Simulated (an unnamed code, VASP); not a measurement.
## One calculation of CrCoPt2, two programs

```
Cr Co Pt
1.0
     3.81900    0.00000    0.00000
     0.00000    3.81900    0.00000
     0.00000    0.00000    3.74600
Cr Co Pt
1 1 2
Direct
  0.00000 0.00000 0.00000
  0.50000 0.50000 0.00000
  0.00000 0.50000 0.50000
  0.50000 0.00000 0.50000
```

Alike in both runs: task single point; functional LDA; k mesh 8 × 8 × 8; occupations fermi-dirac, width 0.05 eV; collinear spin.

|  | VASP | unnamed code |
| --- | --- | --- |
| version | VASP 6.6.1 | unnamed code |
| potentials or method | VASP PAW LDA potentials, release 64 (Cr_pv, Co, Pt) | PAW with the unnamed code's default frozen-core files, scalar-relativistic |
| plane-wave cutoff (eV) | 520 | 420 |
| valence electrons in the cell | 41 | 67 |

The unnamed code gave:

| Quantity | Value |
| --- | --- |
| pressure (GPa) | -14.1 |
| traceless stress, the component that is largest in VASP (GPa) | -0.96 |
| net moment per atom (μB) | 0.28 |
| size of the moment on the site where the two differ most (μB) | 1.29 |

What did VASP give for the same quantities?

Pressure (GPa): -14.3; traceless stress, the component that is largest in VASP (GPa): -0.83; net moment per atom (μB): 0.28; size of the moment on the site where the two differ most (μB): 1.21.

LDA's correlation is that of Perdew and Zunger in VASP and of Perdew and Wang (1992) in the unnamed code. Site moments also hang on the region over which each program counts them. VASP's potentials hold 41 valence electrons a cell and the unnamed code's 67, so a difference there can come from the potentials and not from the codes.

Neither program's run includes spin-orbit coupling.

Time and hardware:

- unnamed code: 13 s of wall time on 2 threads of an AMD EPYC 9R14 (Zen 4), started by `dft run input.yaml --threads 2 --pin off --max-ram 6144MiB --backend cpu --events-out ev --progress --plain --runs-dir out`.

Each run was timed once on a shared host, so it is rough. A run may also have computed things that aren't shown. The unnamed code was a development build. These times show the scale of the cost.
